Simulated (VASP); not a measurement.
# PdPt3Se8 (P-3m1) in VASP: single point with PBE

Aim: the single point of PdPt3Se8 with PBE.

All numbers are computed with VASP 6.6.1; they aren't measurements. Logs are shortened: lines on timing, memory, paths and dates and some standing lists are left out, and cuts for length are marked.

**1. The cell of the first run**

It takes space group P-3m1 (No. 164, trigonal). The conventional cell has a = 3.752 Å, b = 3.752 Å, c = 25.001 Å, α = 90.00°, β = 90.00°, γ = 120.00°. Pd (site symmetry -3m) has 6 Se at 2.53 Å within 3.3 Å. Pt (site symmetry 3m) has 6 Se at 2.53 Å within 3.3 Å. Within 3.3 Å of Pt (site symmetry -3m) lie 6 Se at 2.53 Å. Within 3.3 Å of Se (site symmetry 3m) lie 3 Pd at 2.53 Å. Se (site symmetry 3m) has 3 Pt at 2.53 Å within 3.3 Å. Se (site symmetry 3m) has 3 Pt at 2.53 Å within 3.3 Å. Se (site symmetry 3m) has 3 Pt at 2.53 Å within 3.3 Å.

**2. Single point, PBE**

Input file INCAR:

```
SYSTEM = PdPt3Se8
PREC = Accurate ; ENCUT = 500
EDIFF = 1E-6 ; ISMEAR = 0
SIGMA = 0.02 ; LREAL = .False.
LASPH = .True. ; NELM = 120
ALGO = Normal ; ISIF = 2
LWAVE = .False. ; LCHARG = .False.
GGA = PE ; NBANDS = 56
GGA_COMPAT = .False.
```

Input file KPOINTS:

```
Automatic mesh
0
Gamma
  12 12 2
  0 0 0
```

Input file POSCAR:

```
PdPt3Se8
1.0
    3.7515632057      0.0000000000      0.0000000000
   -1.8757816029      3.2489490401      0.0000000000
    0.0000000000      0.0000000000     25.0014484751
Pd Pt Se
1 3 8
Direct
    0.0000000000      0.0000000000      0.0000000000
    0.0000000000      0.0000000000      0.2446150282
    0.0000000000      0.0000000000      0.5000000000
    0.0000000000      0.0000000000      0.7553849718
    0.3333333333      0.6666666667      0.0520913059
    0.3333333333      0.6666666667      0.2969266583
    0.3333333333      0.6666666667      0.5522661643
    0.3333333333      0.6666666667      0.8076303621
    0.6666666667      0.3333333333      0.1923696379
    0.6666666667      0.3333333333      0.4477338357
    0.6666666667      0.3333333333      0.7030733417
    0.6666666667      0.3333333333      0.9479086941
```

Potentials or basis: VASP PAW PBE potentials, release 64 (Pd, Pt, Se).

On the command line:

```bash
> cat potpaw_PBE.64/Pd/POTCAR potpaw_PBE.64/Pt/POTCAR potpaw_PBE.64/Se/POTCAR > POTCAR
> mpirun -np 1 vasp_std > vasp.out
```

OUTCAR:

```text
SYSTEM = PdPt3Se8
   PREC = Accurate
   ENCUT = 500
   EDIFF = 1E-6
   ISMEAR = 0
   LREAL = .False.
   LASPH = .True.
   NELM = 120
   ISIF = 2
   GGA = PE

 ion  position               nearest neighbor table
   1  0.000  0.000  0.000-   5 2.53  12 2.53  12 2.53   5 2.53  12 2.53   5 2.53
   2  0.000  0.000  0.245-   9 2.53   9 2.53   9 2.53   6 2.53   6 2.53   6 2.53
   3  0.000  0.000  0.500-   7 2.53  10 2.53  10 2.53   7 2.53  10 2.53   7 2.53
   4  0.000  0.000  0.755-   8 2.53   8 2.53   8 2.53  11 2.53  11 2.53  11 2.53
   5  0.333  0.667  0.052-   1 2.53   1 2.53   1 2.53
   6  0.333  0.667  0.297-   2 2.53   2 2.53   2 2.53
   7  0.333  0.667  0.552-   3 2.53   3 2.53   3 2.53
   8  0.333  0.667  0.808-   4 2.53   4 2.53   4 2.53
   9  0.667  0.333  0.192-   2 2.53   2 2.53   2 2.53
  10  0.667  0.333  0.448-   3 2.53   3 2.53   3 2.53
  11  0.667  0.333  0.703-   4 2.53   4 2.53   4 2.53
  12  0.667  0.333  0.948-   1 2.53   1 2.53   1 2.53

  LATTYP: Found a hexagonal cell.
 ALAT       =     3.7515632057
 C/A-ratio  =     6.6642748914

  Lattice vectors:

 A1 = (   3.7515632057,   0.0000000000,   0.0000000000)
 A2 = (  -1.8757816029,   3.2489490401,   0.0000000000)
 A3 = (   0.0000000000,   0.0000000000,  25.0014484751)

Analysis of symmetry for initial positions (statically):
=====================================================================
 Subroutine PRICEL returns:
 Original cell was already a primitive cell.

 Routine SETGRP: Setting up the symmetry group for a
 hexagonal supercell.

 Subroutine GETGRP returns: Found 12 space group operations
 (whereof 12 operations were pure point group operations)
 out of a pool of 24 trial point group operations.

The static configuration has the point symmetry D_3d.

Analysis of symmetry for dynamics (positions and initial velocities):
=====================================================================
 Subroutine PRICEL returns:
 Original cell was already a primitive cell.

 Routine SETGRP: Setting up the symmetry group for a
 hexagonal supercell.

 Subroutine GETGRP returns: Found 12 space group operations
 (whereof 12 operations were pure point group operations)
 out of a pool of 24 trial point group operations.

The dynamic configuration has the point symmetry D_3d.

 Subroutine INISYM returns: Found 12 space group operations
 (whereof 12 operations are pure point group operations),
 and found     1 'primitive' translations

----------------------------------------------------------------------------------------

                                     Primitive cell

  volume of cell :     304.7336

  direct lattice vectors                    reciprocal lattice vectors
     3.751563206  0.000000000  0.000000000     0.266555552  0.153895920  0.000000000
    -1.875781603  3.248949040  0.000000000     0.000000000  0.307791839  0.000000000
     0.000000000  0.000000000 25.001448475     0.000000000  0.000000000  0.039997683

  length of vectors
     3.751563206  3.751563206 25.001448475     0.307791839  0.307791839  0.039997683

  position of ions in fractional coordinates (direct lattice)
     0.000000000  0.000000000  0.000000000
     0.000000000  0.000000000  0.244615028
     0.000000000  0.000000000  0.500000000
     0.000000000  0.000000000  0.755384972
     0.333333333  0.666666667  0.052091306
     0.333333333  0.666666667  0.296926658
     0.333333333  0.666666667  0.552266164
     0.333333333  0.666666667  0.807630362
     0.666666667  0.333333333  0.192369638
     0.666666667  0.333333333  0.447733836
     0.666666667  0.333333333  0.703073342
     0.666666667  0.333333333  0.947908694

  ion indices of the primitive-cell ions
   primitive index   ion index
                 1           1
                 2           2
                 3           3
                 4           4
                 5           5
                 6           6
                 7           7
                 8           8
                 9           9
                10          10
                11          11
                12          12

----------------------------------------------------------------------------------------

 KPOINTS: Automatic mesh

Automatic generation of k-mesh.
 Grid dimensions read from file:
 generate k-points for:   12   12    2

 Generating k-lattice:

  Cartesian coordinates                     Fractional coordinates (reciprocal lattice)
     0.022212963  0.012824660  0.000000000     0.083333333  0.000000000  0.000000000
     0.000000000  0.025649320  0.000000000     0.000000000  0.083333333  0.000000000
     0.000000000  0.000000000  0.019998841     0.000000000  0.000000000  0.500000000

  Length of vectors
     0.025649320  0.025649320  0.019998841

  Shift w.r.t. Gamma in fractional coordinates (k-lattice)
     0.000000000  0.000000000  0.000000000

 Subroutine IBZKPT returns following result:
 ===========================================

 Found     38 irreducible k-points:

 Following reciprocal coordinates:
            Coordinates               Weight
  0.000000  0.000000  0.000000      1.000000
  0.083333  0.000000  0.000000      6.000000
  0.166667  0.000000  0.000000      6.000000
  0.250000  0.000000  0.000000      6.000000
  0.333333  0.000000  0.000000      6.000000
  0.416667  0.000000  0.000000      6.000000
[... 16 lines left out ...]
  0.250000  0.000000  0.500000      6.000000
  0.333333  0.000000  0.500000      6.000000
 [... further k-points ...]
   k-points           NKPTS =     38   k-points in BZ     NKDIM =     38   number of bands    NBANDS=     56
   number of dos      NEDOS =    301   number of ions     NIONS =     12
   total plane-waves  NPLWV = 150528
   dimension x,y,z NGX =    28 NGY =   28 NGZ =  192
   dimension x,y,z NGXF=    56 NGYF=   56 NGZF=  384
   ions per type =               1   3   8
   NGX,Y,Z   is equivalent  to a cutoff of  12.41, 12.41, 12.77 a.u.
   NGXF,Y,Z  is equivalent  to a cutoff of  24.82, 24.82, 25.53 a.u.
 SYSTEM =  PdPt3Se8
   PREC   = accura    normal or accurate (medium, high low for compatibility)
   ISTART =      0    job   : 0-new  1-cont  2-samecut
   ICHARG =      2    charge: 1-file 2-atom 10-const
   ISPIN  =      1    spin polarized calculation?
   LNONCOLLINEAR =      F non collinear calculations
   LSORBIT =      F    spin-orbit coupling
   LASPH  =      T    aspherical Exc in radial PAW
   ENCUT  =  500.0 eV  36.75 Ry    6.06 a.u.   6.84  6.84 45.58*2*pi/ulx,y,z
   NELM   =    120;   NELMIN=  2; NELMDL= -5     # of ELM steps
   EDIFF  = 0.1E-05   stopping-criterion for ELM
   LREAL  =      F    real-space projection
   EDIFFG = 0.1E-04   stopping-criterion for IOM
   NSW    =      0    number of steps for IOM
   IBRION =     -1    ionic relax: 0-MD 1-quasi-New 2-CG
   NFREE  =      0    steps in history (QN), initial steepest desc. (CG)
   ISIF   =      2    stress and relaxation
   ISYM   =      2    0-nonsym 1-usesym 2-fastsym
   POTIM  = 0.5000    time-step for ionic-motion
   TEBEG  =    0.0;   TEEND  =   0.0 temperature during run
   PSTRESS=    0.0 pullay stress
   NELECT =      88.0000    total number of electrons
   NUPDOWN=      -1.0000    fix difference up-down
   EMIN   =  10.00;   EMAX   =-10.00  energy-range for DOS
   EFERMI =   0.00;   METHOD = LEGACY
   ISMEAR =     0;   SIGMA  =   0.02  broadening in eV -4-tet -1-fermi 0-gaus
   EFERMI_NEDOS =   21; number of points for ismear=-14 and -15
   IALGO  =     38    algorithm
   IMIX   =      4    mixing-type and parameters
     AMIX     =   0.40;   BMIX     =  1.00
     AMIX_MAG =   1.60;   BMIX_MAG =  1.00
  volume/ion in A,a.u.               =      25.39       171.37
  Fermi-wavevector in a.u.,A,eV,Ry     =   1.082087  2.044848 15.931236  1.170913
  Thomas-Fermi vector in A             =   2.218120
   LORBIT       =      0    0 simple, 1 ext, 2 COOP (PROOUT), +10 PAW based schemes
   GGA     = PE    functional components
   LHFCALC =     F    Hartree Fock is set to
   AEXX    =    0.0000 exact exchange contribution
   IVDW    =     0    specifies the selected vdW correction
   LEPSILON=     F    determine dielectric tensor
   LRPA    =     F    only Hartree local field effects (RPA)
 non-spin polarized calculation
 Gauss-broadening in eV      SIGMA  =   0.02
  energy-cutoff  :      500.00
  volume of cell :      304.73
 maximum number of plane-waves:      7782
 NGX is ok and might be reduce to    28
   NGX = 13   NGY = 13   NGZ = 91

 number of electron      87.9999995 magnetization

 Free energy of the ion-electron system (eV)
  ---------------------------------------------------
  ext. energy  EPLUGINS =         0.00000000
  ---------------------------------------------------
  free energy    TOTEN  =       -55.90020093 eV

  energy without entropy =      -55.90020093  energy(sigma->0) =      -55.90020093

 E-fermi :   3.6710     XC(G=0):  -9.2235

 val. band max:        3.5512759999   @ k =   0.0833   0.0833   0.0000
 cond. band min:       3.9624667607   @ k =   0.2500   0.0000   0.0000
 fundamental gap:      0.4111907609
 Fermi energy:         3.6710331667

 k-point     1 :       0.0000    0.0000    0.0000
  band No.  band energies     occupation
      1     -10.8879      2.00000
      2     -10.8695      2.00000
      3     -10.8494      2.00000
      4     -10.3772      2.00000
      5      -9.1528      2.00000
      6      -9.1014      2.00000
[... 48 lines left out ...]
     55       8.4409      0.00000
     56       8.5026      0.00000

 k-point     2 :       0.0833    0.0000    0.0000
  band No.  band energies     occupation
      1     -10.8159      2.00000
      2     -10.7975      2.00000
      3     -10.7776      2.00000
      4     -10.3150      2.00000
      5      -9.1558      2.00000
      6      -9.1072      2.00000
[... 48 lines left out ...]
     55       8.8245      0.00000
     56       8.9828      0.00000

 k-point     3 :       0.1667    0.0000    0.0000
  band No.  band energies     occupation
      1     -10.6088      2.00000
      2     -10.5909      2.00000
      3     -10.5714      2.00000
      4     -10.1368      2.00000
      5      -9.1658      2.00000
      6      -9.1246      2.00000
[... 1172 lines left out ...]
 k-point    23 :       0.2500    0.0000    0.5000
  band No.  band energies     occupation
      1     -10.2954      2.00000
      2     -10.2810      2.00000
      3     -10.2603      2.00000
      4      -9.8692      2.00000
      5      -9.1795      2.00000
      6      -9.1612      2.00000
[... 48 lines left out ...]
     55       8.7041      0.00000
     56       9.3829      0.00000

 k-point    24 :       0.3333    0.0000    0.5000
  band No.  band energies     occupation
      1      -9.9341      2.00000
      2      -9.9212      2.00000
      3      -9.9037      2.00000
      4      -9.5599      2.00000
      5      -9.2098      2.00000
      6      -9.1919      2.00000
[... 48 lines left out ...]
     55       8.1730      0.00000
     56       8.9333      0.00000

 [... further k-points ...]
[... 5 lines left out ...]
  --------------------------------------------------------------------------------------
  -------------------------------------------------------------------------------------
  Total       -0.0742092     -0.0742092      0.0095293      0.0000000      0.0000000      0.0000000
  in kB       -0.3901648     -0.3901648      0.0501014      0.0000000      0.0000000      0.0000000
  external PRESSURE =      -0.2434094 kB  Pullay stress =       0.0000000 kB

 VOLUME and BASIS-vectors are now :
 -----------------------------------------------------------------------------
  energy-cutoff  :      500.00
  volume of cell :      304.73
      direct lattice vectors                 reciprocal lattice vectors
     3.751563206  0.000000000  0.000000000     0.266555552  0.153895920  0.000000000
    -1.875781603  3.248949040  0.000000000     0.000000000  0.307791839  0.000000000
     0.000000000  0.000000000 25.001448475     0.000000000  0.000000000  0.039997683

 POSITION                                       TOTAL-FORCE (eV/Angst)
 -----------------------------------------------------------------------------------
      0.00000      0.00000      0.00000        -0.000000      0.000000     -0.000000
      0.00000      0.00000      6.11573        -0.000000      0.000000      0.000947
      0.00000      0.00000     12.50072        -0.000000      0.000000     -0.000000
      0.00000      0.00000     18.88572        -0.000000     -0.000000     -0.000947
     -0.00000      2.16597      1.30236         0.000000     -0.000000     -0.000003
     -0.00000      2.16597      7.42360         0.000000     -0.000000     -0.003699
     -0.00000      2.16597     13.80745        -0.000000     -0.000000     -0.003254
     -0.00000      2.16597     20.19193         0.000000      0.000000     -0.002747
      1.87578      1.08298      4.80952        -0.000000     -0.000000      0.002747
      1.87578      1.08298     11.19399         0.000000      0.000000      0.003254
      1.87578      1.08298     17.57785        -0.000000      0.000000      0.003699
      1.87578      1.08298     23.69909        -0.000000      0.000000      0.000003
 -----------------------------------------------------------------------------------
    total drift:                               -0.000000     -0.000000      0.000000

  FREE ENERGIE OF THE ION-ELECTRON SYSTEM (eV)
  ---------------------------------------------------
  free  energy   TOTEN  =       -55.9002009264 eV

  energy  without entropy=      -55.9002009264  energy(sigma->0) =      -55.90020093
```

Wall time 17 min (1 thread of Intel Xeon 6975P-C, shared host); peak memory 0.75 GiB.

Results:

- Free energy: -55.9002 eV
- Pressure: 0.0 GPa
- Largest force: 0.004 eV/Å
- Band gap on the k mesh: 0.41 eV, indirect (least direct gap 0.68 eV)

Forces on the atoms (eV/Å):
```
Pd   0.000  0.000  0.000
Pt   0.000  0.000  0.001
Pt   0.000  0.000  0.000
Pt   0.000  0.000 -0.001
Se   0.000  0.000  0.000
Se   0.000  0.000 -0.004
Se   0.000  0.000 -0.003
Se   0.000  0.000 -0.003
Se   0.000  0.000  0.003
Se   0.000  0.000  0.003
Se   0.000  0.000  0.004
Se   0.000  0.000  0.000
```

Levels at points of the mesh, in eV from the valence-band top:
| k point | band 42 | band 43 | band 44 | band 45 | band 46 | band 47 |
| --- | --- | --- | --- | --- | --- | --- |
| (0.00, 0.00, 0.00) | -0.24 | -0.24 | -0.19 | 1.90 | 1.90 | 2.39 |
| (0.50, 0.00, 0.00) | -1.83 | -1.77 | -1.41 | 1.25 | 1.69 | 1.73 |
| (0.00, 0.00, 0.50) | -0.27 | -0.24 | -0.24 | 1.90 | 1.90 | 2.39 |
| (0.50, 0.00, 0.50) | -2.01 | -1.65 | -1.44 | 1.25 | 1.69 | 1.72 |

Caveat: spin-orbit coupling is left out, which moves the levels of the heavy elements; this functional lacks dispersion, which binds the layers, so the pressure and a relaxed spacing across them are unreliable. A k mesh can miss the band edges.
